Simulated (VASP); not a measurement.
Runs of VASP 6.6.1 on ZnO2. The structure is that of space group R-3 (No. 148), or close to it. The cells are those of the table. 

```tsv
cell	gap on the mesh (eV)	pressure (GPa)	largest force (eV/Å)
a = 4.740 Å, angles 88.2°, 12 atoms	1.86	10.4	1.07
a = 4.746 Å, angles 93.4°, 12 atoms	1.93	(a)	3.90
a = 4.875 Å, angles 86.4°, 12 atoms	0.95	-5.1	1.47
a = 4.758 Å, angles 84.6°, 12 atoms	(b)	(c)	2.00
a = 4.900 Å, angles 96.5°, 12 atoms	0.95	-3.5	6.65
```

Alike in all rows: task single point; level LDA; potentials or basis VASP PAW LDA potentials, release 64 (Zn, O); no spin polarisation; k mesh 6 × 6 × 6; cutoff (eV) 600; smearing gaussian 0.05 eV.

Q: Fill in the values left out.

A: (a) 10.9; (b) 0.34; (c) 11.4.

Caveats: forces of over 1 eV/Å act on the atoms, so gaps and moduli don't describe the material at rest; the cell stands under pressure (at least some runs); the cell stands under tension (at least some runs).

A k mesh can miss the band edges.

Run times: 5 timed runs behind this (LDA single point; inputs of 12 atoms) took 6.4 to 9.4 min of wall time each (median 7 min), on one MPI rank of virtual AMD Turin. Launch command: `mpirun -np 1 vasp_std > vasp.out`. The hosts were shared, so the times are rough.
